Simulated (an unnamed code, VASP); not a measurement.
One calculation of Al, two programs

File INCAR:

```
PREC = Accurate ; ENCUT = 520
EDIFF = 1E-6 ; ISMEAR = 0
SIGMA = 0.15 ; LREAL = False
LASPH = True ; NELM = 80
ALGO = Fast ; ISIF = 2
LWAVE = False ; LCHARG = False
GGA = PE ; IVDW = 12
NBANDS = 22
```

Contents of KPOINTS:

```
Automatic mesh
0
Gamma
  10 10 10
```

File POSCAR:

```
Al
1.0
   -4.0479600000      4.0479600000      0.0000000000
   -4.0479600000      0.0000000000      4.0479600000
    0.0000000000      4.0479600000      4.0479600000
Al
8
Direct
   -0.0087341128      0.0000000000      0.0000000000
    0.5000000000      0.0000000000      0.0000000000
    0.0000000000      0.5000000000      0.0000000000
    0.0000000000      0.0000000000      0.5000000000
    0.5000000000      0.5000000000      0.0000000000
    0.5000000000      0.0000000000      0.5000000000
    0.0000000000      0.5000000000      0.5000000000
    0.5000000000      0.5000000000      0.5000000000
```

Input for the unnamed code:

```yaml
crystal:
  lattice:
    - [-4.04796, 4.04796, 0.0]
    - [-4.04796, 0.0, 4.04796]
    - [0.0, 4.04796, 4.04796]
  atoms:
    - { symbol: Al, position: [-0.0087341128, 0.0, 0.0] }
    - { symbol: Al, position: [0.5, 0.0, 0.0] }
    - { symbol: Al, position: [0.0, 0.5, 0.0] }
    - { symbol: Al, position: [0.0, 0.0, 0.5] }
    - { symbol: Al, position: [0.5, 0.5, 0.0] }
    - { symbol: Al, position: [0.5, 0.0, 0.5] }
    - { symbol: Al, position: [0.0, 0.5, 0.5] }
    - { symbol: Al, position: [0.5, 0.5, 0.5] }
basis:
  ecutwfc: 420
kpoints:
  mp_grid: { grid: [10, 10, 10] }
hamiltonian:
  xc: pbe
  dispersion: d3bj
scf:
  occupations: { method: gaussian, width: 0.15 }
output:
  forces: true
  stress: true
  eigenvalues: true
```

Alike in both runs: task single point; functional PBE; dispersion D3(BJ); k mesh 10 × 10 × 10; occupations gaussian, width 0.15 eV; no spin polarisation.

|  | VASP | unnamed code |
| --- | --- | --- |
| version | VASP 6.6.1 | unnamed code |
| potentials or method | VASP PAW PBE potentials, release 64 (Al) | scalar-relativistic, plane waves, PAW |
| plane-wave cutoff (eV) | 520 | 420 |
| valence electrons in the cell | 24 | 24 |

|  | VASP | unnamed code | unnamed code less VASP |
| --- | --- | --- | --- |
| gap on the k mesh at the Fermi level (eV) | none | none | - |
| pressure (GPa) | -3.8 | -3.8 | +0.04 |
| rms of the force components (eV/Å) | 0.059 | 0.059 | +0.0002 |

Atom by atom the forces differ by 0.000 eV/Å (rms over components). A gap of «none» marks a metal or a gap that the smearing closes.

Cost of the runs:

|  | unnamed code | VASP |
| --- | --- | --- |
| wall time | 14 s | not given |
| run on | 2 threads | 1 core |
| processor | Intel Xeon Platinum 8259CL (Skylake/Cascade Lake) | Intel Xeon 6975P-C (Granite Rapids) |
| launch command | `dft run input.yaml --threads 2 --pin off --max-ram 5120MiB --backend cpu --events-out ev --progress --plain --runs-dir out` | `mpirun -np 1 vasp_std > vasp.out` |

Each run was timed once on a shared host, so it is rough. A run may also have computed things that aren't shown. The unnamed code was a development build. These times show the scale of the cost.
